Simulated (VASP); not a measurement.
# Sn24O47 (a cell with a defect) in VASP: single point with PBEsol

Aim: the single point of Sn24O47 (a cell with a defect) with PBEsol.

Program: VASP 6.6.1. These are calculated values, not measurements. Logs are shortened: lines on timing, memory, paths and dates and some standing lists are left out, and cuts for length are marked.

## (1) The cell of the first run

The cell holds a defect, 71 atoms: a = 9.538 Å, b = 9.538 Å, c = 9.636 Å, α = 90.00°, β = 90.00°, γ = 90.00°.

## (2) Single point, PBEsol, collinear spin

INCAR

```
SYSTEM = Sn24O47
  ALGO = Normal
  EDIFF = 1E-6
  ENCUT = 520
  GGA = PS
  GGA_COMPAT = .FALSE.
  ISIF = 2
  ISMEAR = -1
  ISPIN = 2
  ISYM = -1
  KPAR = 1
  LASPH = .TRUE.
  LCHARG = .TRUE.
  LELF = .TRUE.
  LORBIT = 11
  LREAL = Auto
  LVHAR = .TRUE.
  LWAVE = .FALSE.
  MAGMOM = 0 0 0 0 0 0 0 0 0 0 0.667 0.667 0 0 0 0 0 0 0 0.667 0 0 0 0 0 0 0 0 0 0 0 0 0 0 0 0 0 0 0 0 0 0 0 0 0 0 0 0 0 0 0 0 0 0 0 0 0 0 0 0 0 0 0 0 0 0 0 0 0 0 0
  NBANDS = 354
  NELM = 200
  PREC = Accurate
  SIGMA = 0.05
```

KPOINTS

```
explicit points
1
Reciprocal
  0.25000000   0.25000000   0.25000000 1
```

POSCAR

```
Sn24O47
1.0
    9.5380920000      0.0000000000      0.0000000000
    0.0000000000      9.5380920000      0.0000000000
    0.0000000000      0.0000000000      9.6363030000
Sn O
24 47
Direct
    0.9998160000      0.0002030000      0.9998940000
    0.0001640000      0.9997340000      0.3328600000
    0.0002780000      0.9998850000      0.6669280000
    0.0007700000      0.4995220000      0.9998740000
    0.0001270000      0.5012530000      0.3332320000
    0.0001200000      0.5011250000      0.6666010000
    0.5004660000      0.9992130000      0.9999060000
    0.4989010000      0.9999070000      0.3331840000
    0.4987550000      0.9999140000      0.6665500000
    0.4988860000      0.5011290000      0.9998700000
    0.5021360000      0.4976660000      0.3346240000
    0.5024340000      0.4978320000      0.6650940000
    0.2498970000      0.2495950000      0.1665090000
    0.2476660000      0.2484940000      0.4999760000
    0.2502310000      0.2497800000      0.8335610000
    0.2507220000      0.7493550000      0.1666040000
    0.2492790000      0.7507840000      0.4998870000
    0.2506340000      0.7492580000      0.8331590000
    0.7497800000      0.2503300000      0.1658930000
    0.7503320000      0.2497460000      0.4999020000
    0.7496590000      0.2502030000      0.8339130000
    0.7502200000      0.7497690000      0.1662260000
    0.7515700000      0.7523900000      0.4998170000
    0.7504220000      0.7501230000      0.8332720000
    0.1525640000      0.1532870000      0.9998460000
    0.1520380000      0.1526880000      0.3328900000
    0.1521100000      0.1528330000      0.6671100000
    0.1551300000      0.6514010000      0.9999450000
    0.1529030000      0.6535790000      0.3329710000
    0.1532040000      0.6532490000      0.6666260000
    0.6535590000      0.1520320000      0.9999360000
    0.6489720000      0.1571980000      0.3336360000
    0.6483230000      0.1578100000      0.6658330000
    0.6523570000      0.6540720000      0.9995600000
    0.6562210000      0.6512720000      0.3347010000
    0.6559710000      0.6520960000      0.6649620000
    0.3458890000      0.3477160000      0.0002290000
    0.3478720000      0.3441640000      0.3348370000
    0.3487260000      0.3438260000      0.6650760000
    0.3485430000      0.8449150000      0.9998370000
    0.3466590000      0.8469290000      0.3331040000
    0.3463970000      0.8471630000      0.6668300000
    0.8479010000      0.3464920000      0.9998600000
    0.8421400000      0.3517670000      0.3339470000
    0.8428290000      0.3510550000      0.6662120000
    0.8466870000      0.8474950000      0.9999500000
    0.8471220000      0.8479740000      0.3326600000
    0.8472900000      0.8480610000      0.6669080000
    0.0962390000      0.4023290000      0.1675250000
    0.0953810000      0.4023640000      0.4999310000
    0.0970080000      0.4029220000      0.8323460000
    0.0971720000      0.9029650000      0.1661010000
    0.0963120000      0.9035310000      0.4999010000
    0.0970290000      0.9028320000      0.8336730000
    0.5977270000      0.4032400000      0.1648520000
    0.5967620000      0.4022480000      0.8349380000
    0.5971010000      0.9030160000      0.1674400000
    0.5975100000      0.9045000000      0.4998470000
    0.5976480000      0.9037380000      0.8322550000
    0.4028580000      0.0964790000      0.1659780000
    0.4015600000      0.0958430000      0.4998480000
    0.4029030000      0.0964180000      0.8339630000
    0.4043590000      0.5958400000      0.1691720000
    0.4032220000      0.5968840000      0.4998730000
    0.4042670000      0.5957080000      0.8305590000
    0.9027380000      0.0974350000      0.1672480000
    0.9022360000      0.0977470000      0.4998860000
    0.9026600000      0.0973690000      0.8325560000
    0.9036810000      0.5971930000      0.1658260000
    0.9041330000      0.5983980000      0.4999310000
    0.9036780000      0.5973010000      0.8338010000
```

Potentials or basis: VASP PAW PBE potentials, release 64 (Sn_d, O).

Launch:

```sh
> cat potpaw_PBE.64/Sn_d/POTCAR potpaw_PBE.64/O/POTCAR > POTCAR
> mpirun -np 4 vasp_std > vasp.out
```

OUTCAR:

```text
SYSTEM = Sn24O47
   EDIFF = 1E-6
   ENCUT = 520
   GGA = PS
   ISIF = 2
   ISMEAR = -1
   ISPIN = 2
   ISYM = -1
   LASPH = .TRUE.
   LORBIT = 11
   LREAL = Auto
   NELM = 200
   PREC = Accurate

 ion  position               nearest neighbor table
   1  1.000  0.000  1.000-  25 2.06  46 2.06  52 2.07  54 2.07  68 2.08  66 2.08   3 3.21   2 3.21
                            13 3.73  24 3.73  21 3.73  19 3.73  15 3.73  22 3.73  16 3.75  18 3.75
   2  0.000  1.000  0.333-  47 2.06  26 2.06  53 2.07  66 2.07  52 2.07  67 2.08   1 3.21   3 3.22
                            23 3.71  14 3.71  17 3.72  13 3.73  22 3.73  20 3.74  16 3.74  19 3.74
   3  0.000  1.000  0.667-  27 2.06  48 2.06  53 2.07  68 2.07  54 2.07  67 2.08   1 3.21   2 3.22
                            14 3.71  23 3.71  17 3.73  24 3.73  15 3.73  20 3.74  18 3.74  21 3.74
   4  0.001  0.500  1.000-  43 2.06  28 2.07  69 2.07  71 2.07  51 2.07  49 2.07   6 3.21   5 3.21
                            15 3.73  13 3.73  18 3.73  19 3.73  16 3.73  21 3.73  22 3.74  24 3.74
   5  0.000  0.501  0.333-  29 2.06  70 2.07  49 2.07  69 2.07  50 2.07  44 2.07   4 3.21   6 3.21
                            22 3.73  17 3.73  16 3.73  23 3.73  14 3.74  20 3.74  13 3.74  19 3.75
   6  0.000  0.501  0.667-  30 2.06  70 2.07  51 2.07  71 2.07  50 2.07  45 2.07   4 3.21   5 3.21
                            18 3.73  24 3.73  17 3.73  23 3.73  14 3.74  20 3.74  15 3.75  21 3.75
   7  0.500  0.999  1.000-  31 2.06  40 2.07  62 2.07  60 2.07  57 2.07  59 2.07   8 3.21   9 3.21
                            22 3.73  24 3.73  16 3.73  21 3.73  18 3.73  19 3.73  15 3.74  13 3.74
   8  0.499  1.000  0.333-  41 2.06  61 2.07  57 2.07  60 2.07  58 2.07  32 2.07   7 3.21   9 3.21
                            16 3.73  13 3.73  17 3.73  14 3.73  23 3.74  20 3.74  22 3.75  19 3.75
   9  0.499  1.000  0.667-  42 2.06  61 2.07  59 2.07  62 2.07  58 2.07  33 2.07   7 3.21   8 3.21
                            17 3.73  15 3.73  18 3.73  14 3.73  23 3.74  20 3.74  24 3.74  21 3.75
  10  0.499  0.501  1.000-  37 2.07  34 2.07  56 2.07  55 2.07  65 2.07  63 2.07  11 3.23  12 3.23
                            18 3.71  16 3.71  15 3.73  22 3.73  24 3.74  13 3.74  21 3.74  19 3.74
  11  0.502  0.498  0.335-  63 2.07  35 2.08  38 2.08  55 2.08  64 2.08  12 3.18  10 3.23  20 3.71
                            19 3.71  13 3.74  22 3.74  14 3.75  23 3.75
  12  0.502  0.498  0.665-  65 2.07  39 2.08  36 2.08  56 2.08  64 2.08  11 3.18  10 3.23  20 3.70
                            21 3.71  24 3.74  15 3.74  23 3.75  14 3.75
  13  0.250  0.250  0.167-  60 2.06  49 2.07  37 2.07  25 2.07  26 2.07  38 2.08  15 3.21  14 3.21
                             8 3.73   4 3.73   2 3.73   1 3.73  10 3.74   7 3.74  11 3.74   5 3.74
  14  0.248  0.248  0.500-  27 2.06  26 2.06  50 2.06  61 2.07  38 2.07  39 2.07  13 3.21  15 3.21
                             3 3.71   2 3.71   9 3.73   8 3.73   6 3.74   5 3.74  11 3.75  12 3.75
  15  0.250  0.250  0.834-  62 2.06  51 2.07  25 2.07  37 2.07  27 2.07  39 2.08  13 3.21  14 3.21
                             9 3.73   4 3.73   1 3.73  10 3.73   3 3.73   7 3.74  12 3.74   6 3.75
  16  0.251  0.749  0.167-  29 2.07  41 2.07  28 2.07  40 2.07  52 2.07  63 2.07  17 3.21  18 3.21
                            10 3.71   5 3.73   8 3.73   7 3.73   4 3.73   2 3.74   1 3.75
  17  0.249  0.751  0.500-  53 2.06  41 2.07  30 2.07  42 2.07  29 2.07  64 2.08  18 3.21  16 3.21
                             2 3.72   3 3.73   9 3.73   5 3.73   8 3.73   6 3.73
  18  0.251  0.749  0.833-  42 2.07  30 2.07  28 2.07  40 2.07  54 2.07  65 2.07  17 3.21  16 3.21
                            10 3.71   6 3.73   9 3.73   4 3.73   7 3.73   3 3.74   1 3.75
  19  0.750  0.250  0.166-  55 2.06  66 2.06  43 2.07  31 2.07  32 2.08  44 2.08  21 3.20  20 3.22
                            11 3.71   1 3.73   4 3.73   7 3.73   2 3.74  10 3.74   8 3.75   5 3.75
  20  0.750  0.250  0.500-  67 2.05  44 2.07  33 2.07  45 2.07  32 2.07  19 3.22  21 3.22  12 3.70
                            11 3.71   3 3.74   2 3.74   6 3.74   5 3.74   8 3.74   9 3.74
  21  0.750  0.250  0.834-  56 2.06  68 2.06  31 2.07  43 2.07  45 2.08  33 2.08  19 3.20  20 3.22
                            12 3.71   1 3.73   7 3.73   4 3.73   3 3.74  10 3.74   9 3.75   6 3.75
  22  0.750  0.750  0.166-  69 2.06  57 2.07  46 2.07  34 2.07  47 2.07  35 2.08  24 3.21  23 3.21
                             5 3.73   7 3.73  10 3.73   1 3.73   2 3.73   4 3.74  11 3.74   8 3.75
  23  0.752  0.752  0.500-  47 2.06  48 2.06  58 2.06  70 2.07  36 2.07  35 2.07  24 3.21  22 3.21
                             2 3.71   3 3.71   5 3.73   6 3.73   8 3.74   9 3.74  12 3.75  11 3.75
  24  0.750  0.750  0.833-  71 2.06  59 2.07  34 2.07  46 2.07  48 2.07  36 2.08  22 3.21  23 3.21
                             6 3.73   7 3.73   3 3.73   1 3.73  10 3.74   4 3.74  12 3.74   9 3.74
  25  0.153  0.153  1.000-   1 2.06  15 2.07  13 2.07
  26  0.152  0.153  0.333-   2 2.06  14 2.06  13 2.07
  27  0.152  0.153  0.667-   3 2.06  14 2.06  15 2.07
[... 42 lines left out ...]
  70  0.904  0.598  0.500-  23 2.07   5 2.07   6 2.07
  71  0.904  0.597  0.834-  24 2.06   6 2.07   4 2.07

IMPORTANT INFORMATION: All symmetrisations will be switched off!
NOSYMM: (Re-)initialisation of all symmetry stuff for point group C_1.

----------------------------------------------------------------------------------------

                                     Primitive cell

  volume of cell :     876.6646

[... 221 lines left out ...]

 number of electron     618.0000089 magnetization       0.0001061

 number of electron     618.0000089 magnetization      -0.0000626

 Free energy of the ion-electron system (eV)
  ---------------------------------------------------
  ext. energy  EPLUGINS =         0.00000000
  ---------------------------------------------------
  free energy    TOTEN  =      -466.91836682 eV

  energy without entropy =     -466.91836393  energy(sigma->0) =     -466.91836538

 E-fermi :   7.4062     XC(G=0): -11.3786

 val. band max:        6.7141906688   @ k =   0.2500   0.2500   0.2500
 cond. band min:       8.0982432419   @ k =   0.2500   0.2500   0.2500
 fundamental gap:      1.3840525731
 Fermi energy:         7.4062146367

 spin component 1

 k-point     1 :       0.2500    0.2500    0.2500
  band No.  band energies     occupation
      1     -15.1901      1.00000
      2     -15.1501      1.00000
      3     -15.1420      1.00000
      4     -15.1267      1.00000
      5     -15.0898      1.00000
      6     -15.0768      1.00000
[... 313 lines left out ...]
    320      10.6304      0.00000
    321      10.6568      0.00000
 Fermi energy:         7.4062146367

 spin component 2

 k-point     1 :       0.2500    0.2500    0.2500
  band No.  band energies     occupation
      1     -15.1901      1.00000
      2     -15.1501      1.00000
      3     -15.1420      1.00000
      4     -15.1267      1.00000
      5     -15.0898      1.00000
      6     -15.0768      1.00000
[... 313 lines left out ...]
    320      10.6304      0.00000
    321      10.6568      0.00000
 [bands above 321 left out]

------------------------ aborting loop because EDIFF is reached ----------------------------------------

  FORCE on cell =-STRESS in cart. coord.  units (eV):
  Direction    XX          YY          ZZ          XY          YZ          ZX
  --------------------------------------------------------------------------------------
  -------------------------------------------------------------------------------------
  Total        5.9607390      5.9436367      7.4821536      3.0644935      0.1126140      0.1186540
  in kB       10.8937456     10.8624896     13.6742571      5.6006164      0.2058113      0.2168501
  external PRESSURE =      11.8101641 kB  Pullay stress =       0.0000000 kB

 VOLUME and BASIS-vectors are now :
 -----------------------------------------------------------------------------
  energy-cutoff  :      520.00
  volume of cell :      876.66
      direct lattice vectors                 reciprocal lattice vectors
     9.538092000  0.000000000  0.000000000     0.104842771  0.000000000  0.000000000
     0.000000000  9.538092000  0.000000000     0.000000000  0.104842771  0.000000000
     0.000000000  0.000000000  9.636303000     0.000000000  0.000000000  0.103774238

 POSITION                                       TOTAL-FORCE (eV/Angst)
 -----------------------------------------------------------------------------------
      9.53634      0.00194      9.63528         0.000496     -0.002681      0.000792
      0.00156      9.53555      3.20754         0.002415     -0.003743      0.000654
      0.00265      9.53700      6.42672         0.002465     -0.002334     -0.003973
      0.00734      4.76449      9.63509        -0.005010      0.002930     -0.001105
      0.00121      4.78100      3.21112        -0.001204      0.013367     -0.000622
      0.00114      4.77978      6.42357        -0.002075      0.008163      0.002426
[... 63 lines left out ...]
      8.62370      5.70758      4.81749        -0.014277      0.006647     -0.001160
      8.61936      5.69711      8.03476        -0.012885      0.006992     -0.003427
 -----------------------------------------------------------------------------------
    total drift:                               -0.014191      0.014600      0.029725

  FREE ENERGIE OF THE ION-ELECTRON SYSTEM (eV)
  ---------------------------------------------------
  free  energy   TOTEN  =      -466.9183668231 eV

  energy  without entropy=     -466.9183639284  energy(sigma->0) =     -466.91836538

 total charge

# of ion       s       p       d       tot
------------------------------------------
    1        0.886   1.082  10.366  12.334
    2        0.885   1.090  10.372  12.347
    3        0.885   1.090  10.372  12.347
    4        0.887   1.084  10.367  12.338
    5        0.889   1.086  10.368  12.342
    6        0.889   1.086  10.368  12.342
[... 63 lines left out ...]
   70        1.557   3.483   0.000   5.040
   71        1.557   3.481   0.000   5.038
--------------------------------------------------
tot         94.780 189.316 248.584 532.680

 magnetization (x)

# of ion       s       p       d       tot
------------------------------------------
    1       -0.000  -0.000   0.000  -0.000
    2       -0.000  -0.000   0.000  -0.000
    3       -0.000  -0.000   0.000  -0.000
    4        0.000   0.000  -0.000   0.000
    5        0.000   0.000   0.000   0.000
    6        0.000   0.000   0.000   0.000
[... 63 lines left out ...]
   70       -0.000  -0.000   0.000  -0.000
   71       -0.000  -0.000   0.000  -0.000
--------------------------------------------------
tot          0.000  -0.000   0.000  -0.000
```

It took 16 min on 4 MPI ranks of Intel Xeon Platinum 8259CL at 2.50GHz (Skylake/Cascade Lake), shared host; peak memory 0.48 GiB.

What came out:

- Free energy: -466.9184 eV
- Pressure: 1.2 GPa
- Largest force: 0.077 eV/Å
- Band gap on the k mesh: 1.38 eV
- Net moment: 0.00 μB per cell
- Valence electrons inside the program's atomic spheres: Sn 12.33, 12.35, 12.34, 12.27, 12.29 (each value once); O 5.04, 5.03, 5.02 (each value once)

Forces in eV/Å, atoms in the order of the input:
```
Sn   0.000 -0.003  0.001
Sn   0.002 -0.004  0.001
Sn   0.002 -0.002 -0.004
Sn  -0.005  0.003 -0.001
Sn  -0.001  0.013 -0.001
Sn  -0.002  0.008  0.002
Sn   0.000  0.006  0.002
Sn  -0.009  0.001 -0.003
Sn  -0.012 -0.003  0.001
Sn  -0.001  0.002  0.002
Sn   0.030 -0.028  0.065
Sn   0.028 -0.026 -0.062
Sn   0.006  0.007  0.007
Sn  -0.007 -0.017 -0.002
Sn   0.002  0.010 -0.006
Sn  -0.007  0.007  0.003
Sn   0.010 -0.011 -0.002
Sn  -0.004  0.007 -0.003
Sn   0.000  0.003 -0.008
Sn  -0.034  0.032  0.002
Sn   0.001 -0.002  0.007
Sn  -0.004 -0.002  0.002
Sn   0.008  0.002  0.000
Sn  -0.006 -0.004 -0.002
O   -0.015 -0.014  0.001
O   -0.009 -0.012  0.004
O   -0.009 -0.011 -0.004
O   -0.012 -0.011 -0.001
O   -0.013 -0.017 -0.003
O   -0.014 -0.014  0.005
O   -0.014 -0.009  0.002
O   -0.001 -0.006  0.007
O   -0.007 -0.008 -0.008
O   -0.008 -0.009 -0.001
O   -0.005 -0.006 -0.005
O   -0.004 -0.007  0.006
O    0.009  0.009 -0.001
O    0.007  0.002 -0.009
O    0.006  0.004  0.007
O    0.012  0.012  0.000
O    0.016  0.013 -0.003
O    0.017  0.013  0.003
O    0.011  0.016  0.001
O    0.009  0.006  0.006
O    0.005  0.002 -0.009
O    0.014  0.016 -0.001
O    0.012  0.008  0.004
O    0.012  0.007 -0.003
O    0.011 -0.011 -0.005
O    0.013 -0.009 -0.001
O    0.010 -0.013  0.006
O    0.007 -0.010 -0.001
O    0.007 -0.003  0.000
O    0.011 -0.009  0.002
O    0.014 -0.013  0.004
O    0.013 -0.014 -0.005
O    0.011 -0.012 -0.006
O    0.013 -0.010  0.002
O    0.011 -0.010  0.004
O   -0.012  0.010  0.005
O   -0.003  0.017  0.002
O   -0.008  0.012 -0.008
O   -0.008  0.008  0.003
O   -0.026  0.025  0.001
O   -0.008  0.007 -0.007
O   -0.016  0.014 -0.002
O   -0.001  0.004  0.001
O   -0.014  0.013  0.004
O   -0.013  0.006  0.008
O   -0.014  0.007 -0.001
O   -0.013  0.007 -0.003
```

Stress tensor (GPa, compression positive):
```
1.09 0.56 0.02
0.56 1.09 0.02
0.02 0.02 1.37
```

Caveat: the PAW data sets were made with another functional, which shifts forces and pressure a little; spin-orbit coupling is left out, which moves the levels of the heavy elements.
